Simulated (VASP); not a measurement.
# AsP in VASP: a series of runs

Runs on AsP. Level: PBE+D3(BJ). Tasks: single point.

Program: VASP 6.6.1. These are calculated values, not measurements. Logs are shortened: lines on timing, memory, paths and dates and some standing lists are left out, and cuts for length are marked.

### 1 The cell of the first run

The cell holds a slab with vacuum, 2 atoms: a = 3.522 Å, b = 3.522 Å, c = 28.000 Å, α = 90.00°, β = 90.00°, γ = 120.00°.

### 2 Single point, PBE+D3(BJ)

INCAR reads:

```
SYSTEM = AsP
PREC = Accurate
ENCUT = 400
EDIFF = 1E-6
ISMEAR = 0
SIGMA = 0.02
LREAL = .FALSE.
LASPH = .TRUE.
NELM = 120
ALGO = Normal
ISIF = 2
LWAVE = .FALSE.
LCHARG = .TRUE.
LDIPOL = .TRUE.
IDIPOL = 3
DIPOL = 0.5 0.5 0.500
GGA = PE
IVDW = 12
LELF = .TRUE.
LVHAR = .TRUE.
LVACPOTAV = .TRUE.
NBANDS = 12
GGA_COMPAT = .FALSE.
NELMDL = -8
```

KPOINTS reads:

```
Automatic mesh
0
G
  9 9 1
  0 0 0
```

POSCAR reads:

```
AsP
1.0
    3.5220000000      0.0000000000      0.0000000000
   -1.7610000000      3.0501414721      0.0000000000
    0.0000000000      0.0000000000     28.0000000000
P As
1 1
Direct
    0.3333333333      0.6666666667      0.5000000000
    0.6666666667      0.3333333333      0.5000000000
```

Potentials or basis: VASP PAW PBE potentials, release 64 (P, As).

Run with:

```sh
> cat potpaw_PBE.64/P/POTCAR potpaw_PBE.64/As/POTCAR > POTCAR
> mpirun -np 1 vasp_std > vasp.out
```

OUTCAR:

```text
SYSTEM = AsP
   PREC = Accurate
   ENCUT = 400
   EDIFF = 1E-6
   ISMEAR = 0
   LREAL = .FALSE.
   LASPH = .TRUE.
   NELM = 120
   ISIF = 2
   GGA = PE
   IVDW = 12
   NELMDL = -8
 IVDW          = 12

 ion  position               nearest neighbor table
   1  0.333  0.667  0.500-   2 2.03   2 2.03   2 2.03
   2  0.667  0.333  0.500-   1 2.03   1 2.03   1 2.03

  LATTYP: Found a hexagonal cell.
 ALAT       =     3.5220000000
 C/A-ratio  =     7.9500283930

  Lattice vectors:

 A1 = (   3.5220000000,   0.0000000000,   0.0000000000)
 A2 = (  -1.7610000000,   3.0501414721,   0.0000000000)
 A3 = (   0.0000000000,   0.0000000000,  28.0000000000)

Analysis of symmetry for initial positions (statically):
=====================================================================
 Subroutine PRICEL returns:
 Original cell was already a primitive cell.

 Routine SETGRP: Setting up the symmetry group for a
 hexagonal supercell.

 Subroutine GETGRP returns: Found 12 space group operations
 (whereof 12 operations were pure point group operations)
 out of a pool of 24 trial point group operations.

The static configuration has the point symmetry D_3h.

Analysis of symmetry for dynamics (positions and initial velocities):
=====================================================================
 Subroutine PRICEL returns:
 Original cell was already a primitive cell.

 Routine SETGRP: Setting up the symmetry group for a
 hexagonal supercell.

 Subroutine GETGRP returns: Found 12 space group operations
 (whereof 12 operations were pure point group operations)
 out of a pool of 24 trial point group operations.

The dynamic configuration has the point symmetry D_3h.

 Subroutine INISYM returns: Found 12 space group operations
 (whereof 12 operations are pure point group operations),
 and found     1 'primitive' translations

----------------------------------------------------------------------------------------

                                     Primitive cell

  volume of cell :     300.7928

  direct lattice vectors                    reciprocal lattice vectors
     3.522000000  0.000000000  0.000000000     0.283929585  0.163926823  0.000000000
    -1.761000000  3.050141472  0.000000000     0.000000000  0.327853645  0.000000000
     0.000000000  0.000000000 28.000000000     0.000000000  0.000000000  0.035714286

  length of vectors
     3.522000000  3.522000000 28.000000000     0.327853645  0.327853645  0.035714286

  position of ions in fractional coordinates (direct lattice)
     0.333333333  0.666666667  0.500000000
[... 80 lines left out ...]
   ISMEAR =     0;   SIGMA  =   0.02  broadening in eV -4-tet -1-fermi 0-gaus
   EFERMI_NEDOS =   21; number of points for ismear=-14 and -15
   IALGO  =     38    algorithm
   IMIX   =      4    mixing-type and parameters
     AMIX     =   0.40;   BMIX     =  1.00
     AMIX_MAG =   1.60;   BMIX_MAG =  1.00
  volume/ion in A,a.u.               =     150.40      1014.92
  Fermi-wavevector in a.u.,A,eV,Ry     =   0.526404  0.994759  3.770188  0.277101
  Thomas-Fermi vector in A             =   1.547082
   LORBIT       =      0    0 simple, 1 ext, 2 COOP (PROOUT), +10 PAW based schemes
   GGA     = PE    functional components
   LHFCALC =     F    Hartree Fock is set to
   AEXX    =    0.0000 exact exchange contribution
   IVDW    =    12    specifies the selected vdW correction
   LEPSILON=     F    determine dielectric tensor
   LRPA    =     F    only Hartree local field effects (RPA)
 non-spin polarized calculation
 Gauss-broadening in eV      SIGMA  =   0.02
  energy-cutoff  :      400.00
  volume of cell :      300.79
 maximum number of plane-waves:      5486
 NGX is ok and might be reduce to    24
   NGX = 11   NGY = 11   NGZ = 91

 number of electron      10.0000000 magnetization

 number of electron       9.9999999 magnetization

 dipolmoment           0.000000      0.000000      0.000000 electrons x Angstroem

 Free energy of the ion-electron system (eV)
  ---------------------------------------------------
  ext. energy  EPLUGINS =         0.00000000
  ---------------------------------------------------
  free energy    TOTEN  =        -6.24706910 eV

  energy without entropy =       -6.24706910  energy(sigma->0) =       -6.24706910

 E-fermi :  -2.8343     XC(G=0):  -1.6286

 val. band max:       -2.9625588072   @ k =   0.3333   0.1111   0.0000
 cond. band min:      -2.6512024870   @ k =   0.2222   0.2222   0.0000
 fundamental gap:      0.3113563202
 Fermi energy:        -2.8343259641

 k-point     1 :       0.0000    0.0000    0.0000
  band No.  band energies     occupation
      1     -19.8721      2.00000
      2      -8.6978      2.00000
      3      -7.6763      2.00000
      4      -7.6763      2.00000
      5      -3.9709      2.00000
      6      -1.6323      0.00000
      7      -1.6323      0.00000
      8      -0.3440      0.00000
      9       1.0502      0.00000
     10       1.3628      0.00000
     11       1.7505      0.00000
     12       1.9279      0.00000
[... 151 lines left out ...]
 k-point    12 :       0.3333    0.3333    0.0000
  band No.  band energies     occupation
      1     -16.1635      2.00000
      2     -15.6559      2.00000
      3     -11.4443      2.00000
      4      -4.9350      2.00000
      5      -4.7106      2.00000
      6       0.9864      0.00000
      7       1.2813      0.00000
      8       2.0716      0.00000
      9       2.2346      0.00000
     10       4.8427      0.00000
     11       4.8686      0.00000
     12       5.8550      0.00000

------------------------ aborting loop because EDIFF is reached ----------------------------------------

 Edisp (eV)   -0.41616

 E8    (eV) :    -0.1804

  FORCE on cell =-STRESS in cart. coord.  units (eV):
  Direction    XX          YY          ZZ          XY          YZ          ZX
  --------------------------------------------------------------------------------------
  -------------------------------------------------------------------------------------
  Total      15.73188    15.73188    -0.00710     0.00000     0.00000    -0.00000
  in kB      83.79610    83.79610    -0.03783     0.00000     0.00000    -0.00000
  external pressure =       55.85 kB  Pullay stress =        0.00 kB

 VOLUME and BASIS-vectors are now :
 -----------------------------------------------------------------------------
  energy-cutoff  :      400.00
  volume of cell :      300.79
      direct lattice vectors                 reciprocal lattice vectors
     3.522000000  0.000000000  0.000000000     0.283929585  0.163926823  0.000000000
    -1.761000000  3.050141472  0.000000000     0.000000000  0.327853645  0.000000000
     0.000000000  0.000000000 28.000000000     0.000000000  0.000000000  0.035714286

 POSITION                                       TOTAL-FORCE (eV/Angst)
 -----------------------------------------------------------------------------------
     -0.00000      2.03343     14.00000        -0.000000      0.000000      0.000000
      1.76100      1.01671     14.00000         0.000000      0.000000      0.000000
 -----------------------------------------------------------------------------------
    total drift:                                0.000001     -0.000001      0.000000

  FREE ENERGIE OF THE ION-ELECTRON SYSTEM (eV)
  ---------------------------------------------------
  free  energy   TOTEN  =        -6.6632246650 eV

  energy  without entropy=       -6.6632246650  energy(sigma->0) =       -6.66322467

 vacuum level on the upper side and lower side of the slab         1.349         1.349
```

OSZICAR:

```text
N       E                     dE             d eps       ncg     rms          rms(c)
DAV:   1     0.712584960699E+02    0.71258E+02   -0.25783E+03   288   0.436E+02
DAV:   2     0.127451927129E+00   -0.71131E+02   -0.62313E+02   460   0.898E+01
DAV:   3    -0.639180916584E+01   -0.65193E+01   -0.65024E+01   412   0.380E+01
[... 18 lines left out ...]
DAV:  22    -0.624705812370E+01   -0.10598E-04   -0.90480E-07   344   0.403E-03    0.344E-03
DAV:  23    -0.624706514863E+01   -0.70249E-05   -0.25174E-07   344   0.204E-03    0.344E-03
DAV:  24    -0.624706737882E+01   -0.22302E-05   -0.79034E-08   364   0.121E-03    0.452E-04
DAV:  25    -0.624706862834E+01   -0.12495E-05   -0.17530E-08   324   0.573E-04    0.116E-03
DAV:  26    -0.624706910465E+01   -0.47632E-06   -0.54844E-09   348   0.329E-04
   1 F= -.66632247E+01 E0= -.66632247E+01  d E =-.234287E-20
```

stdout:

```text
POSCAR found type information on POSCAR P As
 POSCAR found :  2 types and       2 ions
 scaLAPACK will be used
 LDA part: xc-table for (Slater+PW92), standard interpolation
 POSCAR, INCAR and KPOINTS ok, starting setup
 FFT: planning ... GRIDC
 FFT: planning ... GRID_SOFT
 FFT: planning ... GRID
 WAVECAR not read
 entering main loop
 -----------------------------------------------------------------------------
|                                                                             |
|           W    W    AA    RRRRR   N    N  II  N    N   GGGG   !!!           |
|           W    W   A  A   R    R  NN   N  II  NN   N  G    G  !!!           |
|           W    W  A    A  R    R  N N  N  II  N N  N  G       !!!           |
|           W WW W  AAAAAA  RRRRR   N  N N  II  N  N N  G  GGG   !            |
|           WW  WW  A    A  R   R   N   NN  II  N   NN  G    G                |
|           W    W  A    A  R    R  N    N  II  N    N   GGGG   !!!           |
|                                                                             |
|     Did not find any points to average over, which means that no vacuum     |
|     field-free region was found. Please increase the size of  your cell     |
|     in the dimension of the dipole correction to obtain accurate            |
|     workfunction values.                                                    |
|                                                                             |
 -----------------------------------------------------------------------------
```

Run time: 48 s. Hardware: 1 thread of Intel Xeon Platinum 8488C (Sapphire Rapids), shared host; peak memory 0.32 GiB.

What came out:

```
Free energy                : -6.6632 eV
Band gap on the k mesh     : zero (bands 5 and 6 overlap by 1.27 eV)
Dispersion energy per atom : -0.208 eV
```

### 3 Single point, PBE+D3(BJ)

This run uses another cell than the first one.

INCAR reads:

```
SYSTEM = AsP
PREC = Accurate
ENCUT = 400
EDIFF = 1E-6
ISMEAR = 0
SIGMA = 0.02
LREAL = .False.
LASPH = .True.
NELM = 120
ALGO = Normal
ISIF = 2
LWAVE = .False.
LCHARG = .True.
LDIPOL = .True.
IDIPOL = 3
DIPOL = 0.5 0.5 0.500
GGA = PE
IVDW = 12
LELF = .True.
LVHAR = .True.
LVACPOTAV = .True.
NBANDS = 12
GGA_COMPAT = .False.
NELMDL = -8
```

KPOINTS reads:

```
Automatic mesh
0
Gamma
  9 9 1
  0 0 0
```

POSCAR reads:

```
AsP
1.0
    3.6100000000      0.0000000000      0.0000000000
   -1.8050000000      3.1263517076      0.0000000000
    0.0000000000      0.0000000000     28.0000000000
P As
1 1
Direct
    0.3333333333      0.6666666667      0.5000000000
    0.6666666667      0.3333333333      0.5000000000
```

Potentials or basis: VASP PAW PBE potentials, release 64 (P, As).

Run with:

```sh
> cat potpaw_PBE.64/P/POTCAR potpaw_PBE.64/As/POTCAR > POTCAR
> mpirun -np 1 vasp_std > vasp.out
```

OUTCAR:

```text
SYSTEM = AsP
   PREC = Accurate
   ENCUT = 400
   EDIFF = 1E-6
   ISMEAR = 0
   LREAL = .False.
   LASPH = .True.
   NELM = 120
   ISIF = 2
   GGA = PE
   IVDW = 12
   NELMDL = -8
 IVDW          = 12

 ion  position               nearest neighbor table
   1  0.333  0.667  0.500-   2 2.08   2 2.08   2 2.08
   2  0.667  0.333  0.500-   1 2.08   1 2.08   1 2.08

  LATTYP: Found a hexagonal cell.
 ALAT       =     3.6100000000
 C/A-ratio  =     7.7562326870

  Lattice vectors:

 A1 = (   3.6100000000,   0.0000000000,   0.0000000000)
 A2 = (  -1.8050000000,   3.1263517076,   0.0000000000)
 A3 = (   0.0000000000,   0.0000000000,  28.0000000000)

Analysis of symmetry for initial positions (statically):
=====================================================================
 Subroutine PRICEL returns:
 Original cell was already a primitive cell.

 Routine SETGRP: Setting up the symmetry group for a
 hexagonal supercell.

 Subroutine GETGRP returns: Found 12 space group operations
 (whereof 12 operations were pure point group operations)
 out of a pool of 24 trial point group operations.

The static configuration has the point symmetry D_3h.

[... 164 lines left out ...]
      6      -1.8566      0.00000
      7      -1.8566      0.00000
      8      -0.3357      0.00000
      9       1.0023      0.00000
     10       1.3205      0.00000
     11       1.6905      0.00000
     12       1.8906      0.00000
[... 151 lines left out ...]
 k-point    12 :       0.3333    0.3333    0.0000
  band No.  band energies     occupation
      1     -16.0716      2.00000
      2     -15.5732      2.00000
      3     -11.2268      2.00000
      4      -4.9974      2.00000
      5      -4.7627      2.00000
      6       0.6335      0.00000
      7       0.9576      0.00000
      8       1.5827      0.00000
      9       1.8153      0.00000
     10       4.4902      0.00000
     11       4.5892      0.00000
     12       5.6014      0.00000

------------------------ aborting loop because EDIFF is reached ----------------------------------------

 Edisp (eV)   -0.39444

 E8    (eV) :    -0.1710

  FORCE on cell =-STRESS in cart. coord.  units (eV):
  Direction    XX          YY          ZZ          XY          YZ          ZX
  --------------------------------------------------------------------------------------
  -------------------------------------------------------------------------------------
  Total      11.74532    11.74532    -0.00670     0.00000     0.00000     0.00000
  in kB      59.54869    59.54869    -0.03397     0.00000     0.00000     0.00000
  external pressure =       39.69 kB  Pullay stress =        0.00 kB

 VOLUME and BASIS-vectors are now :
 -----------------------------------------------------------------------------
  energy-cutoff  :      400.00
  volume of cell :      316.01
      direct lattice vectors                 reciprocal lattice vectors
     3.610000000  0.000000000  0.000000000     0.277008310  0.159930822  0.000000000
    -1.805000000  3.126351708  0.000000000     0.000000000  0.319861645  0.000000000
     0.000000000  0.000000000 28.000000000     0.000000000  0.000000000  0.035714286

 POSITION                                       TOTAL-FORCE (eV/Angst)
 -----------------------------------------------------------------------------------
     -0.00000      2.08423     14.00000        -0.000000      0.000000      0.000000
      1.80500      1.04212     14.00000         0.000000     -0.000000      0.000000
 -----------------------------------------------------------------------------------
    total drift:                                0.000002     -0.000001      0.000000

  FREE ENERGIE OF THE ION-ELECTRON SYSTEM (eV)
  ---------------------------------------------------
  free  energy   TOTEN  =        -7.3396254817 eV

  energy  without entropy=       -7.3396254802  energy(sigma->0) =       -7.33962548

 vacuum level on the upper side and lower side of the slab         1.304         1.304
```

OSZICAR:

```text
N       E                     dE             d eps       ncg     rms          rms(c)
DAV:   1     0.657663063103E+02    0.65766E+02   -0.25018E+03   288   0.426E+02
DAV:   2    -0.907411866535E+00   -0.66674E+02   -0.57237E+02   464   0.906E+01
DAV:   3    -0.700201578272E+01   -0.60946E+01   -0.59857E+01   392   0.365E+01
[... 16 lines left out ...]
DAV:  20    -0.694516661264E+01   -0.25997E-04   -0.11571E-06   364   0.316E-03    0.816E-04
DAV:  21    -0.694518040340E+01   -0.13791E-04   -0.52553E-07   360   0.223E-03    0.886E-04
DAV:  22    -0.694518419625E+01   -0.37928E-05   -0.51021E-08   368   0.808E-04    0.308E-04
DAV:  23    -0.694518614979E+01   -0.19535E-05   -0.21472E-08   316   0.497E-04    0.464E-04
DAV:  24    -0.694518667584E+01   -0.52605E-06   -0.31838E-09   324   0.240E-04
   1 F= -.73396255E+01 E0= -.73396255E+01  d E =-.149229E-08
```

Wall time 44 s (1 thread of Intel Xeon Platinum 8488C (Sapphire Rapids), shared host); peak memory 0.33 GiB.

Results:

```yaml
Free_energy: -7.3396 eV
Band_gap_on_the_k_mesh: zero (bands 5 and 6 overlap by 0.80 eV)
Dispersion_energy_per_atom: -0.197 eV
```

The gap in the log of VASP goes by the Fermi energy; the results here count the filled bands.